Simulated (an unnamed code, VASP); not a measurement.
**Two plane-wave programs on InSb**

```
In Sb
1.0
    -0.03644    3.27587    3.27587
     3.27587   -0.03644    3.27587
     3.27587    3.27587   -0.03644
In Sb
1 1
Direct
  0.99905 0.99905 0.99905
  0.25095 0.25095 0.25095
```

Change from the starting cell: epitaxial_111 strain +1.0%.

Alike in both runs: task single point; functional r2SCAN; k mesh 6 × 6 × 6; occupations fermi-dirac, width 0.02 eV; no spin polarisation.

|  | VASP | unnamed code |
| --- | --- | --- |
| version | VASP 6.6.1 | unnamed code |
| potentials or method | VASP PAW PBE potentials, release 64 (In_d, Sb) | plane waves, PAW |
| plane-wave cutoff (eV) | 520 | 500 |
| valence electrons in the cell | 18 | 28 |

```tsv
	VASP	unnamed code	unnamed code less VASP
pressure (GPa)	-0.6	-0.5	+0.01
traceless stress, the component that is largest in VASP (GPa)	0.28	0.28	-0.002
rms of the force components (eV/Å)	0.003	0.003	-0.0004
```

VASP's potentials were made for PBE, not for r2SCAN. Atom by atom the forces differ by 0.000 eV/Å (rms over components). VASP's potentials hold 18 valence electrons a cell and the unnamed code's 28, so a difference there can come from the potentials and not from the codes.

Spin-orbit coupling is off throughout.

How long it took:

- unnamed code: 4.8 s of wall time on 2 threads of an AMD EPYC 7R13 (Zen 3), started by `dft run input.yaml --threads 2 --pin off --max-ram 29491MiB --backend cpu --events-out ev --progress --plain --runs-dir out`.

Each time is that of a single run on a host shared with other jobs, which can slow it. A time includes anything else that the run computed. The unnamed code was a development build.
